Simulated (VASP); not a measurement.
# MnIn7As8 (a cell with a defect) in VASP: single point with PBE

Aim: the single point of MnIn7As8 (a cell with a defect) with PBE.

All numbers are computed with VASP 6.6.1; they aren't measurements. Logs are shortened: lines on timing, memory, paths and dates and some standing lists are left out, and cuts for length are marked.

## 1. The cell of the first run

The cell holds a defect, 16 atoms: a = 8.567 Å, b = 8.567 Å, c = 8.567 Å, α = 60.00°, β = 60.00°, γ = 60.00°.

## 2. Single point, PBE, collinear spin, ferromagnetic start

INCAR reads:

```
PREC     = Accurate       # precision mode
ENCUT    = 520            # plane-wave cutoff, eV
EDIFF    = 1E-6           # SCF threshold, eV
ISMEAR   = -1             # smearing method
SIGMA    = 0.02           # smearing width, eV
LREAL    = Auto         
LASPH    = True           # aspherical terms in the spheres
NELM     = 150            # most SCF steps
ALGO     = Normal         # electronic algorithm
ISIF     = 2              # what is computed and relaxed
LWAVE    = False          # write WAVECAR
LCHARG   = True           # write CHGCAR
ISPIN    = 2              # spin polarisation
MAGMOM   = 0 0 0 0 0 0 0 0 0 0 0 0 0 0 0 4.5 # initial moments
LORBIT   = 11             # projections on sites
LMAXMIX  = 4              # l up to which the mixer works
GGA      = PE             # functional
LVHAR    = True         
NBANDS   = 90             # bands
KPAR     = 2
```

KPOINTS reads:

```
Automatic mesh
0
Gamma
  2 2 2
```

POSCAR reads:

```
MnIn7As8
1.0
    0.0000000000      6.0580000000      6.0580000000
    6.0580000000      0.0000000000      6.0580000000
    6.0580000000      6.0580000000      0.0000000000
As In Mn
8 7 1
Direct
    0.3637882900      0.3728629900      0.3772378200
    0.3783733900      0.3814321900      0.8632141500
    0.3745634000      0.8674878200      0.3767259200
    0.3804815000      0.8723502200      0.8781928100
    0.8702597200      0.3828158400      0.3717652900
    0.8747866400      0.3707797800      0.8731459600
    0.8685182200      0.8769618600      0.3809711200
    0.8641047000      0.8794391700      0.8779602100
    0.9878326100      0.0081248400      0.9939113200
    0.9993366000      0.9984084200      0.4984479000
    0.9946676300      0.5035356700      0.9993175100
    0.9944066900      0.5021204900      0.5035887500
    0.4979892700      0.0034810700      0.9897081300
    0.4949920700      0.9956760400      0.5049658500
    0.5024390400      0.4988552800      0.4988685200
    0.5031331700      0.4991482300      0.0014780000
```

Potentials or basis: VASP PAW PBE potentials, release 64 (As, In_d, Mn_pv).

Run with:

```sh
$ cat potpaw_PBE.64/As/POTCAR potpaw_PBE.64/In_d/POTCAR potpaw_PBE.64/Mn_pv/POTCAR > POTCAR
$ mpirun -np 2 vasp_std > vasp.out
```

OUTCAR:

```text
PREC = Accurate
   ENCUT = 520
   EDIFF = 1E-6
   ISMEAR = -1
   LREAL = Auto
   LASPH = True
   NELM = 150
   ISIF = 2
   ISPIN = 2
   LORBIT = 11
   GGA = PE

 ion  position               nearest neighbor table
   1  0.364  0.373  0.377-  12 2.58  16 2.63  14 2.64  15 2.70
   2  0.378  0.381  0.863-  15 2.55  13 2.64  16 2.66  11 2.68
   3  0.375  0.867  0.377-  15 2.58  10 2.63  14 2.64  13 2.71
   4  0.380  0.872  0.878-  13 2.52  16 2.61  14 2.61   9 2.75
   5  0.870  0.383  0.372-  15 2.57  11 2.61  12 2.63  10 2.69
   6  0.875  0.371  0.873-   9 2.54  12 2.59  16 2.60  11 2.65
[... 8 lines left out ...]
  15  0.502  0.499  0.499-   2 2.55   5 2.57   3 2.58   1 2.70
  16  0.503  0.499  0.001-   6 2.60   4 2.61   1 2.63   2 2.66

  LATTYP: Found a face centered cubic cell.
 ALAT       =    12.1160000000

  Lattice vectors:

 A1 = (   0.0000000000,   6.0580000000,   6.0580000000)
 A2 = (   6.0580000000,   0.0000000000,   6.0580000000)
 A3 = (   6.0580000000,   6.0580000000,   0.0000000000)

Analysis of symmetry for initial positions (statically):
=====================================================================
 Subroutine PRICEL returns:
 Original cell was already a primitive cell.

 Routine SETGRP: Setting up the symmetry group for a
 face centered cubic supercell.

 Subroutine GETGRP returns: Found  1 space group operations
 (whereof  1 operations were pure point group operations)
 out of a pool of 48 trial point group operations.

The static configuration has the point symmetry C_1 .

Analysis of symmetry for dynamics (positions and initial velocities):
=====================================================================
 Subroutine PRICEL returns:
 Original cell was already a primitive cell.

 Routine SETGRP: Setting up the symmetry group for a
 face centered cubic supercell.

 Subroutine GETGRP returns: Found  1 space group operations
 (whereof  1 operations were pure point group operations)
 out of a pool of 48 trial point group operations.

The dynamic configuration has the point symmetry C_1 .

Analysis of structural, dynamic, and magnetic symmetry:
=====================================================================
 Subroutine PRICEL returns:
 Original cell was already a primitive cell.

 Routine SETGRP: Setting up the symmetry group for a
 face centered cubic supercell.

 Subroutine GETGRP returns: Found  1 space group operations
 (whereof  1 operations were pure point group operations)
 out of a pool of 48 trial point group operations.

The overall configuration has the point symmetry C_1 .

 Subroutine INISYM returns: Found  1 space group operations
 (whereof  1 operations are pure point group operations),
 and found     1 'primitive' translations

----------------------------------------------------------------------------------------

                                     Primitive cell

  volume of cell :     444.6495

  direct lattice vectors                    reciprocal lattice vectors
     0.000000000  6.058000000  6.058000000    -0.082535490  0.082535490  0.082535490
     6.058000000  0.000000000  6.058000000     0.082535490 -0.082535490  0.082535490
     6.058000000  6.058000000  0.000000000     0.082535490  0.082535490 -0.082535490

  length of vectors
     8.567305761  8.567305761  8.567305761     0.142955663  0.142955663  0.142955663

  position of ions in fractional coordinates (direct lattice)
     0.363788290  0.372862990  0.377237820
     0.378373390  0.381432190  0.863214150
     0.374563400  0.867487820  0.376725920
     0.380481500  0.872350220  0.878192810
     0.870259720  0.382815840  0.371765290
     0.874786640  0.370779780  0.873145960
[... 8 lines left out ...]
     0.502439040  0.498855280  0.498868520
     0.503133170  0.499148230  0.001478000

  ion indices of the primitive-cell ions
   primitive index   ion index
                 1           1
                 2           2
                 3           3
                 4           4
                 5           5
                 6           6
[... 47 lines left out ...]
   k-points           NKPTS =      8   k-points in BZ     NKDIM =      8   number of bands    NBANDS=     90
   number of dos      NEDOS =    301   number of ions     NIONS =     16
   total plane-waves  NPLWV = 262144
   dimension x,y,z NGX =    64 NGY =   64 NGZ =   64
   dimension x,y,z NGXF=   128 NGYF=  128 NGZF=  128
   ions per type =               8   7   1
   NGX,Y,Z   is equivalent  to a cutoff of  12.42, 12.42, 12.42 a.u.
   NGXF,Y,Z  is equivalent  to a cutoff of  24.84, 24.84, 24.84 a.u.
 SYSTEM =  unknown system
   PREC   = accura    normal or accurate (medium, high low for compatibility)
   ISTART =      0    job   : 0-new  1-cont  2-samecut
   ICHARG =      2    charge: 1-file 2-atom 10-const
   ISPIN  =      2    spin polarized calculation?
   LNONCOLLINEAR =      F non collinear calculations
   LSORBIT =      F    spin-orbit coupling
   LASPH  =      T    aspherical Exc in radial PAW
   ENCUT  =  520.0 eV  38.22 Ry    6.18 a.u.  15.93 15.93 15.93*2*pi/ulx,y,z
   NELM   =    150;   NELMIN=  2; NELMDL= -5     # of ELM steps
   EDIFF  = 0.1E-05   stopping-criterion for ELM
   LREAL  =      T    real-space projection
   EDIFFG = 0.1E-04   stopping-criterion for IOM
   NSW    =      0    number of steps for IOM
   IBRION =     -1    ionic relax: 0-MD 1-quasi-New 2-CG
   NFREE  =      0    steps in history (QN), initial steepest desc. (CG)
   ISIF   =      2    stress and relaxation
   ISYM   =      2    0-nonsym 1-usesym 2-fastsym
   POTIM  = 0.5000    time-step for ionic-motion
   TEBEG  =    0.0;   TEEND  =   0.0 temperature during run
   PSTRESS=    0.0 pullay stress
   NELECT =     144.0000    total number of electrons
   NUPDOWN=      -1.0000    fix difference up-down
   EMIN   =  10.00;   EMAX   =-10.00  energy-range for DOS
   EFERMI =   0.00;   METHOD = LEGACY
   ISMEAR =    -1;   SIGMA  =   0.02  broadening in eV -4-tet -1-fermi 0-gaus
   EFERMI_NEDOS =   21; number of points for ismear=-14 and -15
   IALGO  =     38    algorithm
   IMIX   =      4    mixing-type and parameters
     AMIX     =   0.40;   BMIX     =  1.00
     AMIX_MAG =   1.60;   BMIX_MAG =  1.00
  volume/ion in A,a.u.               =      27.79       187.54
  Fermi-wavevector in a.u.,A,eV,Ry     =   1.124233  2.124493 17.196406  1.263900
  Thomas-Fermi vector in A             =   2.260904
   LORBIT       =     11    0 simple, 1 ext, 2 COOP (PROOUT), +10 PAW based schemes
   GGA     = PE    functional components
   LHFCALC =     F    Hartree Fock is set to
   AEXX    =    0.0000 exact exchange contribution
   IVDW    =     0    specifies the selected vdW correction
   LEPSILON=     F    determine dielectric tensor
   LRPA    =     F    only Hartree local field effects (RPA)
 spin polarized calculation
  energy-cutoff  :      520.00
  volume of cell :      444.65
 maximum number of plane-waves:     12039
 NGX is ok and might be reduce to    64

 number of electron     144.0000010 magnetization       3.8268137

 Free energy of the ion-electron system (eV)
  ---------------------------------------------------
  ext. energy  EPLUGINS =         0.00000000
  ---------------------------------------------------
  free energy    TOTEN  =       -65.65082511 eV

  energy without entropy =      -65.64318949  energy(sigma->0) =      -65.64700730

 E-fermi :   4.2074     XC(G=0):  -9.0078

 val. band max:        4.2010754883   @ k =   0.0000   0.5000   0.0000
 cond. band min:       4.2473631171   @ k =   0.5000   0.5000   0.5000
 fundamental gap:      0.0462876288
 Fermi energy:         4.2073539874

 spin component 1

 k-point     1 :       0.0000    0.0000    0.0000
  band No.  band energies     occupation
      1     -46.0304      1.00000
      2     -46.0185      1.00000
      3     -46.0062      1.00000
      4     -10.4067      1.00000
      5     -10.3873      1.00000
      6     -10.3672      1.00000
[... 685 lines left out ...]
     83       7.6923      0.00000
     84       8.3535      0.00000
 Fermi energy:         4.2073539874

 spin component 2

 k-point     1 :       0.0000    0.0000    0.0000
  band No.  band energies     occupation
      1     -41.8542      1.00000
      2     -41.8526      1.00000
      3     -41.8401      1.00000
      4     -10.4066      1.00000
      5     -10.3881      1.00000
      6     -10.3680      1.00000
[... 685 lines left out ...]
     83       8.0925      0.00000
     84       8.3378      0.00000
 [bands above 84 left out]

------------------------ aborting loop because EDIFF is reached ----------------------------------------

  FORCE on cell =-STRESS in cart. coord.  units (eV):
  Direction    XX          YY          ZZ          XY          YZ          ZX
  --------------------------------------------------------------------------------------
  -------------------------------------------------------------------------------------
  Total        8.1070757      7.4289847      8.1647798     -0.0538503      0.4136758      0.5539077
  in kB       29.2117117     26.7683897     29.4196334     -0.1940355      1.4905716      1.9958605
  external PRESSURE =      28.4665783 kB  Pullay stress =       0.0000000 kB

 VOLUME and BASIS-vectors are now :
 -----------------------------------------------------------------------------
  energy-cutoff  :      520.00
  volume of cell :      444.65
      direct lattice vectors                 reciprocal lattice vectors
     0.000000000  6.058000000  6.058000000    -0.082535490  0.082535490  0.082535490
     6.058000000  0.000000000  6.058000000     0.082535490 -0.082535490  0.082535490
     6.058000000  6.058000000  0.000000000     0.082535490  0.082535490 -0.082535490

 POSITION                                       TOTAL-FORCE (eV/Angst)
 -----------------------------------------------------------------------------------
      4.54411      4.48914      4.46263        -0.658998     -0.178892      1.001332
      7.54007      7.52154      4.60290         1.074337      0.885541     -0.008472
      7.53745      4.55131      7.52435         0.104752     -0.435597      0.459512
     10.60479      7.62505      7.58965        -0.672493     -0.140259     -1.413916
      4.57125      7.52419      7.59113        -0.413647      0.434415     -0.104476
      7.53570     10.58898      7.54564         1.124511     -0.630957     -0.266636
[... 8 lines left out ...]
      6.04421      6.06592      6.06584        -0.438657     -0.507666     -0.250710
      3.03279      3.05693      6.07182         0.015591     -0.132454     -0.174585
 -----------------------------------------------------------------------------------
    total drift:                                0.009426     -0.011305     -0.029466

  FREE ENERGIE OF THE ION-ELECTRON SYSTEM (eV)
  ---------------------------------------------------
  free  energy   TOTEN  =       -65.6508251132 eV

  energy  without entropy=      -65.6431894883  energy(sigma->0) =      -65.64700730

 total charge

# of ion       s       p       d       tot
------------------------------------------
    1        1.222   1.541   0.020   2.783
    2        1.222   1.545   0.021   2.788
    3        1.217   1.575   0.020   2.812
    4        1.222   1.554   0.022   2.797
    5        1.216   1.584   0.021   2.821
    6        1.219   1.572   0.023   2.814
[... 8 lines left out ...]
   15        0.847   0.757   9.892  11.496
   16        0.280   6.167   4.900  11.347
--------------------------------------------------
tot         15.954  23.833  74.288 114.076

 magnetization (x)

# of ion       s       p       d       tot
------------------------------------------
    1        0.001  -0.081   0.003  -0.077
    2        0.002  -0.072   0.003  -0.068
    3        0.001  -0.015  -0.000  -0.014
    4        0.001  -0.075   0.003  -0.071
    5        0.001  -0.010  -0.000  -0.009
    6        0.001  -0.066   0.003  -0.062
[... 8 lines left out ...]
   15        0.007   0.003  -0.003   0.007
   16        0.041   0.034   3.852   3.927
--------------------------------------------------
tot          0.099  -0.286   3.846   3.659
```

Wall time 7.4 min (2 MPI ranks of Intel Xeon 6975P-C (Granite Rapids), shared host); peak memory 1 GiB.

Results:

| Item | Value |
| --- | --- |
| Free energy | -65.6508 eV |
| Pressure | 2.8 GPa |
| Largest force | 1.572 eV/Å |
| Net moment | 3.83 μB per cell |
| Site moments | As -0.08, -0.07, -0.01, -0.06 (each value once); In +0.01, +0.00 (each value once); Mn +3.93 μB |
| Valence electrons inside the program's atomic spheres | As 2.78, 2.79, 2.81, 2.80, 2.82, 2.83 (each value once); In 11.45, 11.44, 11.48, 11.49, 11.46, 11.50 (each value once); Mn 11.35 |

Forces on the atoms (eV/Å):
```
As  -0.659 -0.179  1.001
As   1.074  0.886 -0.008
As   0.105 -0.436  0.460
As  -0.672 -0.140 -1.414
As  -0.414  0.434 -0.104
As   1.125 -0.631 -0.267
As  -0.412 -0.363  0.172
As  -0.571  0.080  0.242
In  -0.171  1.052 -0.180
In   0.349  0.031  0.233
In  -0.220  0.061  0.187
In  -0.014 -0.307  0.055
In   0.956  0.314  0.016
In  -0.052 -0.162  0.033
In  -0.439 -0.508 -0.251
Mn   0.016 -0.132 -0.175
```

Levels at points of the mesh, in eV from the Fermi level:
Spin up:
```tsv
k point	band 71	band 72	band 73	band 74	band 75	band 76	band 77	band 78
(0.00, 0.00, 0.00)	-0.50	-0.44	-0.05	0.41	0.43	0.47	0.98	1.02
(0.50, 0.00, 0.00)	-1.23	-0.56	-0.49	0.07	0.08	1.24	1.52	2.22
(0.00, 0.50, 0.00)	-1.32	-0.58	-0.37	-0.01	0.12	1.28	1.47	2.18
(0.00, 0.00, 0.50)	-1.34	-0.51	-0.41	-0.01	0.08	1.27	1.43	2.26
(0.50, 0.50, 0.50)	-1.24	-0.52	-0.46	0.04	0.08	1.27	1.53	2.20
(0.50, 0.50, 0.00)	-1.21	-1.01	-0.84	-0.37	-0.27	2.32	2.38	2.54
(0.00, 0.50, 0.50)	-1.20	-1.01	-0.86	-0.35	-0.29	2.30	2.39	2.52
(0.50, 0.00, 0.50)	-1.19	-0.98	-0.78	-0.38	-0.34	2.33	2.39	2.52
```
Spin down:
```tsv
k point	band 68	band 69	band 70	band 71	band 72	band 73
(0.00, 0.00, 0.00)	-0.27	-0.23	-0.19	-0.02	0.86	0.90
(0.50, 0.00, 0.00)	-0.82	-0.59	-0.53	1.02	1.09	1.15
(0.00, 0.50, 0.00)	-0.85	-0.60	-0.43	1.01	1.09	1.15
(0.00, 0.00, 0.50)	-0.90	-0.53	-0.47	1.00	1.07	1.11
(0.50, 0.50, 0.50)	-0.85	-0.55	-0.49	1.00	1.11	1.13
(0.50, 0.50, 0.00)	-1.04	-1.00	-0.99	1.04	1.08	1.42
(0.00, 0.50, 0.50)	-1.04	-1.02	-0.97	1.05	1.06	1.41
(0.50, 0.00, 0.50)	-1.09	-0.98	-0.93	1.05	1.07	1.43
```

Caveat: the k points lie up to 0.45 Å⁻¹ apart; spin-orbit coupling is left out, which moves the levels of the heavy elements.
